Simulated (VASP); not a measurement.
# Sn3PbSe4 (Pmmm) in VASP: a series of runs

The runs below take Sn3PbSe4 through single point, with PBE.

All numbers are computed with VASP 6.6.1; they aren't measurements. Logs are shortened: lines on timing, memory, paths and dates and some standing lists are left out, and cuts for length are marked.

### 1 The cell of the first run

It takes space group Pmmm (No. 47, orthorhombic). Conventional cell: a = 4.313 Å, b = 6.102 Å, c = 8.630 Å, α = 90.00°, β = 90.00°, γ = 90.00°. Sn (site symmetry mm2) has 6 Se at 3.04 to 3.06 Å within 4.0 Å. Sn (site symmetry mmm) has 6 Se at 3.01 to 3.05 Å within 4.0 Å. Within 4.0 Å of Pb (site symmetry mmm) lie 6 Se at 3.05 to 3.09 Å. Se (site symmetry mm2) has 4 Sn at 3.01 to 3.05 Å and 2 Pb at 3.09 Å within 4.0 Å. Within 4.0 Å of Se (site symmetry mmm) lie 2 Pb at 3.05 Å and 4 Sn at 3.06 Å. Within 4.0 Å of Se (site symmetry mmm) lie 6 Sn at 3.04 to 3.05 Å.

### 2 Single point, PBE

Contents of INCAR:

```
  ALGO = Normal
  EDIFF = 1E-6
  ENCUT = 520
  GGA = PE
  ISIF = 2
  ISMEAR = 0
  LASPH = True
  LCHARG = False
  LREAL = False
  LWAVE = False
  NBANDS = 50
  NELM = 100
  PREC = Accurate
  SIGMA = 0.01
```

Contents of KPOINTS:

```
k-points
0
Gamma
  8 6 4
```

Contents of POSCAR:

```
Sn3PbSe4
1.0
    4.3129110000      0.0000000000      0.0000000000
    0.0000000000      6.1019320000      0.0000000000
    0.0000000000      0.0000000000      8.6297120000
Sn Pb Se
3 1 4
Direct
    0.0000000000      0.0000000000      0.7488990000
    0.0000000000      0.0000000000      0.2511010000
    0.5000000000      0.5000000000      0.5000000000
    0.5000000000      0.5000000000      0.0000000000
    0.0000000000      0.5000000000      0.7438030000
    0.5000000000      0.0000000000      0.0000000000
    0.0000000000      0.5000000000      0.2561970000
    0.5000000000      0.0000000000      0.5000000000
```

Potentials or basis: VASP PAW PBE potentials, release 64 (Sn_d, Pb_d, Se).

Run with:

```console
> cat potpaw_PBE.64/Sn_d/POTCAR potpaw_PBE.64/Pb_d/POTCAR potpaw_PBE.64/Se/POTCAR > POTCAR
> mpirun -np 1 vasp_std > vasp.out
```

OUTCAR:

```text
EDIFF = 1E-6
   ENCUT = 520
   GGA = PE
   ISIF = 2
   ISMEAR = 0
   LASPH = True
   LREAL = False
   NELM = 100
   PREC = Accurate

 ion  position               nearest neighbor table
   1  0.000  0.000  0.749-   8 3.04   8 3.04   5 3.05   5 3.05   6 3.06   6 3.06
   2  0.000  0.000  0.251-   8 3.04   8 3.04   7 3.05   7 3.05   6 3.06   6 3.06
   3  0.500  0.500  0.500-   5 3.01   7 3.01   5 3.01   7 3.01   8 3.05   8 3.05
   4  0.500  0.500  0.000-   6 3.05   6 3.05   7 3.09   5 3.09   5 3.09   7 3.09
   5  0.000  0.500  0.744-   3 3.01   3 3.01   1 3.05   1 3.05   4 3.09   4 3.09
   6  0.500  0.000  0.000-   4 3.05   4 3.05   1 3.06   2 3.06   1 3.06   2 3.06
   7  0.000  0.500  0.256-   3 3.01   3 3.01   2 3.05   2 3.05   4 3.09   4 3.09
   8  0.500  0.000  0.500-   1 3.04   2 3.04   1 3.04   2 3.04   3 3.05   3 3.05

  LATTYP: Found a simple orthorhombic cell.
 ALAT       =     4.3129110000
 B/A-ratio  =     1.4148059165
 C/A-ratio  =     2.0009019430

  Lattice vectors:

 A1 = (   4.3129110000,   0.0000000000,   0.0000000000)
 A2 = (   0.0000000000,   6.1019320000,   0.0000000000)
 A3 = (   0.0000000000,   0.0000000000,   8.6297120000)

Analysis of symmetry for initial positions (statically):
=====================================================================
 Subroutine PRICEL returns:
 Original cell was already a primitive cell.

 Routine SETGRP: Setting up the symmetry group for a
 simple orthorhombic supercell.

 Subroutine GETGRP returns: Found  8 space group operations
 (whereof  8 operations were pure point group operations)
 out of a pool of  8 trial point group operations.

The static configuration has the point symmetry D_2h.

Analysis of symmetry for dynamics (positions and initial velocities):
=====================================================================
 Subroutine PRICEL returns:
 Original cell was already a primitive cell.

 Routine SETGRP: Setting up the symmetry group for a
 simple orthorhombic supercell.

 Subroutine GETGRP returns: Found  8 space group operations
 (whereof  8 operations were pure point group operations)
 out of a pool of  8 trial point group operations.

The dynamic configuration has the point symmetry D_2h.

 Subroutine INISYM returns: Found  8 space group operations
 (whereof  8 operations are pure point group operations),
 and found     1 'primitive' translations

----------------------------------------------------------------------------------------

                                     Primitive cell

  volume of cell :     227.1089

  direct lattice vectors                    reciprocal lattice vectors
     4.312911000  0.000000000  0.000000000     0.231861961  0.000000000  0.000000000
     0.000000000  6.101932000  0.000000000     0.000000000  0.163882521  0.000000000
     0.000000000  0.000000000  8.629712000     0.000000000  0.000000000  0.115878722

  length of vectors
     4.312911000  6.101932000  8.629712000     0.231861961  0.163882521  0.115878722

  position of ions in fractional coordinates (direct lattice)
     0.000000000  0.000000000  0.748899000
     0.000000000  0.000000000  0.251101000
     0.500000000  0.500000000  0.500000000
     0.500000000  0.500000000  0.000000000
     0.000000000  0.500000000  0.743803000
     0.500000000  0.000000000  0.000000000
     0.000000000  0.500000000  0.256197000
     0.500000000  0.000000000  0.500000000

  ion indices of the primitive-cell ions
   primitive index   ion index
                 1           1
                 2           2
                 3           3
                 4           4
                 5           5
                 6           6
                 7           7
                 8           8

----------------------------------------------------------------------------------------

 KPOINTS: k-points

Automatic generation of k-mesh.
 Grid dimensions read from file:
 generate k-points for:    8    6    4

 Generating k-lattice:

  Cartesian coordinates                     Fractional coordinates (reciprocal lattice)
     0.028982745  0.000000000  0.000000000     0.125000000  0.000000000  0.000000000
     0.000000000  0.027313754  0.000000000     0.000000000  0.166666667  0.000000000
     0.000000000  0.000000000  0.028969681     0.000000000  0.000000000  0.250000000

  Length of vectors
     0.028982745  0.027313754  0.028969681

  Shift w.r.t. Gamma in fractional coordinates (k-lattice)
     0.000000000  0.000000000  0.000000000

 Subroutine IBZKPT returns following result:
 ===========================================

 Found     60 irreducible k-points:

 Following reciprocal coordinates:
            Coordinates               Weight
  0.000000  0.000000  0.000000      1.000000
  0.125000  0.000000  0.000000      2.000000
  0.250000  0.000000  0.000000      2.000000
  0.375000  0.000000  0.000000      2.000000
  0.500000  0.000000  0.000000      1.000000
  0.000000  0.166667  0.000000      2.000000
[... 16 lines left out ...]
  0.250000  0.000000  0.250000      4.000000
  0.375000  0.000000  0.250000      4.000000
 [... further k-points ...]
   k-points           NKPTS =     60   k-points in BZ     NKDIM =     60   number of bands    NBANDS=     50
   number of dos      NEDOS =    301   number of ions     NIONS =      8
   total plane-waves  NPLWV =  98304
   dimension x,y,z NGX =    32 NGY =   48 NGZ =   64
   dimension x,y,z NGXF=    64 NGYF=   96 NGZF=  128
   ions per type =               3   1   4
   NGX,Y,Z   is equivalent  to a cutoff of  12.33, 13.08, 12.33 a.u.
   NGXF,Y,Z  is equivalent  to a cutoff of  24.67, 26.16, 24.66 a.u.
 SYSTEM =  unknown system
   PREC   = accura    normal or accurate (medium, high low for compatibility)
   ISTART =      0    job   : 0-new  1-cont  2-samecut
   ICHARG =      2    charge: 1-file 2-atom 10-const
   ISPIN  =      1    spin polarized calculation?
   LNONCOLLINEAR =      F non collinear calculations
   LSORBIT =      F    spin-orbit coupling
   LASPH  =      T    aspherical Exc in radial PAW
   ENCUT  =  520.0 eV  38.22 Ry    6.18 a.u.   8.02 11.35 16.05*2*pi/ulx,y,z
   NELM   =    100;   NELMIN=  2; NELMDL= -5     # of ELM steps
   EDIFF  = 0.1E-05   stopping-criterion for ELM
   LREAL  =      F    real-space projection
   EDIFFG = 0.1E-04   stopping-criterion for IOM
   NSW    =      0    number of steps for IOM
   IBRION =     -1    ionic relax: 0-MD 1-quasi-New 2-CG
   NFREE  =      0    steps in history (QN), initial steepest desc. (CG)
   ISIF   =      2    stress and relaxation
   ISYM   =      2    0-nonsym 1-usesym 2-fastsym
   POTIM  = 0.5000    time-step for ionic-motion
   TEBEG  =    0.0;   TEEND  =   0.0 temperature during run
   PSTRESS=    0.0 pullay stress
   NELECT =      80.0000    total number of electrons
   NUPDOWN=      -1.0000    fix difference up-down
   EMIN   =  10.00;   EMAX   =-10.00  energy-range for DOS
   EFERMI =   0.00;   METHOD = LEGACY
   ISMEAR =     0;   SIGMA  =   0.01  broadening in eV -4-tet -1-fermi 0-gaus
   EFERMI_NEDOS =   21; number of points for ismear=-14 and -15
   IALGO  =     38    algorithm
   IMIX   =      4    mixing-type and parameters
     AMIX     =   0.40;   BMIX     =  1.00
     AMIX_MAG =   1.60;   BMIX_MAG =  1.00
  volume/ion in A,a.u.               =      28.39       191.58
  Fermi-wavevector in a.u.,A,eV,Ry     =   1.156184  2.184870 18.187728  1.336760
  Thomas-Fermi vector in A             =   2.292806
   LORBIT       =      0    0 simple, 1 ext, 2 COOP (PROOUT), +10 PAW based schemes
   GGA     = PE    functional components
   LHFCALC =     F    Hartree Fock is set to
   AEXX    =    0.0000 exact exchange contribution
   IVDW    =     0    specifies the selected vdW correction
   LEPSILON=     F    determine dielectric tensor
   LRPA    =     F    only Hartree local field effects (RPA)
 non-spin polarized calculation
 Gauss-broadening in eV      SIGMA  =   0.01
  energy-cutoff  :      520.00
  volume of cell :      227.11
 maximum number of plane-waves:      6172
   NGX = 17   NGY = 23   NGZ = 33

 number of electron      80.0000033 magnetization

 Free energy of the ion-electron system (eV)
  ---------------------------------------------------
  ext. energy  EPLUGINS =         0.00000000
  ---------------------------------------------------
  free energy    TOTEN  =       -32.82212293 eV

  energy without entropy =      -32.82212293  energy(sigma->0) =      -32.82212293

 E-fermi :   5.3050     XC(G=0):  -9.4563

 val. band max:        5.2569410017   @ k =   0.0000   0.5000   0.0000
 cond. band min:       5.3601525578   @ k =   0.0000   0.5000   0.0000
 fundamental gap:      0.1032115561
 Fermi energy:         5.3050015940

 k-point     1 :       0.0000    0.0000    0.0000
  band No.  band energies     occupation
      1     -16.4266      2.00000
      2     -16.4215      2.00000
      3     -16.4194      2.00000
      4     -16.4160      2.00000
      5     -16.4133      2.00000
      6     -16.4109      2.00000
[... 42 lines left out ...]
     49       9.4643      0.00000
     50       9.5932      0.00000

 k-point     2 :       0.1250    0.0000    0.0000
  band No.  band energies     occupation
      1     -16.4256      2.00000
      2     -16.4204      2.00000
      3     -16.4182      2.00000
      4     -16.4180      2.00000
      5     -16.4134      2.00000
      6     -16.4111      2.00000
[... 42 lines left out ...]
     49       9.3168      0.00000
     50       9.4668      0.00000

 k-point     3 :       0.2500    0.0000    0.0000
  band No.  band energies     occupation
      1     -16.4243      2.00000
      2     -16.4223      2.00000
      3     -16.4186      2.00000
      4     -16.4143      2.00000
      5     -16.4138      2.00000
      6     -16.4129      2.00000
[... 1102 lines left out ...]
     49       9.4364      0.00000
     50       9.4520      0.00000

 k-point    24 :       0.3750    0.0000    0.2500
  band No.  band energies     occupation
      1     -16.4263      2.00000
      2     -16.4210      2.00000
      3     -16.4180      2.00000
      4     -16.4168      2.00000
      5     -16.4138      2.00000
      6     -16.4136      2.00000
[... 42 lines left out ...]
     49       9.6097      0.00000
     50       9.7651      0.00000

 [... further k-points ...]

------------------------ aborting loop because EDIFF is reached ----------------------------------------

  FORCE on cell =-STRESS in cart. coord.  units (eV):
  Direction    XX          YY          ZZ          XY          YZ          ZX
  --------------------------------------------------------------------------------------
  -------------------------------------------------------------------------------------
  Total       -0.0612156     -0.0078251     -0.0479562      0.0000000      0.0000000      0.0000000
  in kB       -0.4318559     -0.0552034     -0.3383150      0.0000000      0.0000000      0.0000000
  external PRESSURE =      -0.2751248 kB  Pullay stress =       0.0000000 kB

 VOLUME and BASIS-vectors are now :
 -----------------------------------------------------------------------------
  energy-cutoff  :      520.00
  volume of cell :      227.11
      direct lattice vectors                 reciprocal lattice vectors
     4.312911000  0.000000000  0.000000000     0.231861961  0.000000000  0.000000000
     0.000000000  6.101932000  0.000000000     0.000000000  0.163882521  0.000000000
     0.000000000  0.000000000  8.629712000     0.000000000  0.000000000  0.115878722

 POSITION                                       TOTAL-FORCE (eV/Angst)
 -----------------------------------------------------------------------------------
      0.00000      0.00000      6.46278         0.000000      0.000000      0.001622
      0.00000      0.00000      2.16693         0.000000      0.000000     -0.001622
      2.15646      3.05097      4.31486         0.000000      0.000000      0.000000
      2.15646      3.05097      0.00000         0.000000      0.000000      0.000000
      0.00000      3.05097      6.41881         0.000000      0.000000     -0.000332
      2.15646      0.00000      0.00000         0.000000      0.000000      0.000000
      0.00000      3.05097      2.21091         0.000000      0.000000      0.000332
      2.15646      0.00000      4.31486         0.000000      0.000000      0.000000
 -----------------------------------------------------------------------------------
    total drift:                                0.000000     -0.000000     -0.000000

  FREE ENERGIE OF THE ION-ELECTRON SYSTEM (eV)
  ---------------------------------------------------
  free  energy   TOTEN  =       -32.8221229307 eV

  energy  without entropy=      -32.8221229307  energy(sigma->0) =      -32.82212293
```

Wall time 7.3 min (1 thread of Intel Xeon 8481C, shared host); peak memory 0.71 GiB.

Results:

```
Free energy            : -32.8221 eV
Pressure               : 0.0 GPa
Band gap on the k mesh : 0.10 eV
```

Levels at points of the mesh, in eV from the valence-band top:
```tsv
k point	band 37	band 38	band 39	band 40	band 41	band 42	band 43	band 44
(0.00, 0.00, 0.00)	-2.01	-1.95	-0.83	-0.66	1.05	1.15	1.66	1.82
(0.50, 0.00, 0.00)	-2.02	-1.94	-0.81	-0.66	1.05	1.15	1.66	1.82
(0.00, 0.50, 0.00)	-1.73	-1.69	-0.02	0.00	0.10	0.40	1.21	1.25
(0.50, 0.50, 0.00)	-0.99	-0.87	-0.03	0.00	0.15	0.40	1.21	1.25
(0.00, 0.00, 0.50)	-1.86	-1.83	-1.13	-1.06	1.99	2.14	2.42	2.50
(0.50, 0.00, 0.50)	-2.43	-2.17	-2.17	-2.03	2.86	2.87	2.89	3.08
(0.00, 0.50, 0.50)	-1.34	-0.96	-0.96	-0.94	1.16	1.19	1.23	1.26
(0.50, 0.50, 0.50)	-1.08	-0.90	-0.83	-0.79	0.95	0.96	0.97	1.21
```

Caveat: spin-orbit coupling is left out, which moves the levels of the heavy elements.

### 3 Single point, PBE (30.09 Å³/atom)

This run uses another cell than the first one, of 30.09 Å³/atom.

Contents of INCAR:

```
SYSTEM = Sn3PbSe4
  PREC = Accurate
  ENCUT = 520
  EDIFF = 1E-6
  ISMEAR = 0
  SIGMA = 0.01
  LREAL = .False.
  LASPH = .True.
  NELM = 80
  ALGO = Normal
  ISIF = 2
  LWAVE = .False.
  LCHARG = .True.
  GGA = PE
  LELF = .True.
  LVHAR = .True.
  NBANDS = 50
```

Contents of KPOINTS:

```
regular mesh
0
Gamma
  8 6 4
  0 0 0
```

Contents of POSCAR:

```
Sn3PbSe4
1.0
    4.3963676019      0.0000000000      0.0000000000
    0.0000000000      6.2229807728      0.0000000000
    0.0000000000      0.0000000000      8.7992887501
Sn Pb Se
3 1 4
Direct
    0.0000000000      0.0000000000      0.7484384680
    0.0000000000      0.0000000000      0.2515615320
    0.5000000000      0.5000000000      0.5000000000
    0.5000000000      0.5000000000      0.0000000000
    0.0000000000      0.5000000000      0.7442955610
    0.5000000000      0.0000000000      0.0000000000
    0.0000000000      0.5000000000      0.2557044390
    0.5000000000      0.0000000000      0.5000000000
```

Potentials or basis: VASP PAW PBE potentials, release 64 (Sn_d, Pb_d, Se).

Run with:

```console
> cat potpaw_PBE.64/Sn_d/POTCAR potpaw_PBE.64/Pb_d/POTCAR potpaw_PBE.64/Se/POTCAR > POTCAR
> mpirun -np 1 vasp_std > vasp.out
```

Run time: 12 min. Hardware: 1 thread of Intel Xeon (Emerald Rapids), shared host; peak memory 0.77 GiB.

The run converged. Its results:

| Property | Result |
| --- | --- |
| Free energy | -32.7141 eV |
| Pressure | -2.5 GPa |
| Largest force | 0.010 eV/Å |
| Band gap on the k mesh | 0.02 eV |

Forces in eV/Å, atoms in the order of the input:
```
Sn   0.000  0.000  0.010
Sn   0.000  0.000 -0.010
Sn   0.000  0.000  0.000
Pb   0.000  0.000  0.000
Se   0.000  0.000 -0.007
Se   0.000  0.000  0.000
Se   0.000  0.000  0.007
Se   0.000  0.000  0.000
```

Levels at points of the mesh, in eV from the valence-band top:
```tsv
k point	band 38	band 39	band 40	band 41	band 42	band 43
(0.00, 0.00, 0.00)	-1.81	-0.87	-0.70	0.96	1.06	1.61
(0.50, 0.00, 0.00)	-1.81	-0.85	-0.71	0.96	1.05	1.61
(0.00, 0.50, 0.00)	-1.64	-0.07	0.00	0.02	0.19	1.21
(0.50, 0.50, 0.00)	-0.89	-0.04	-0.01	0.02	0.19	1.21
(0.00, 0.00, 0.50)	-1.70	-1.15	-1.09	1.90	2.04	2.35
(0.50, 0.00, 0.50)	-2.09	-2.07	-1.96	2.73	2.73	2.73
(0.00, 0.50, 0.50)	-1.00	-0.99	-0.98	1.10	1.13	1.17
(0.50, 0.50, 0.50)	-0.92	-0.87	-0.83	0.93	0.94	0.95
```

Caveat: spin-orbit coupling is left out, which moves the levels of the heavy elements. A k mesh can miss the band edges.
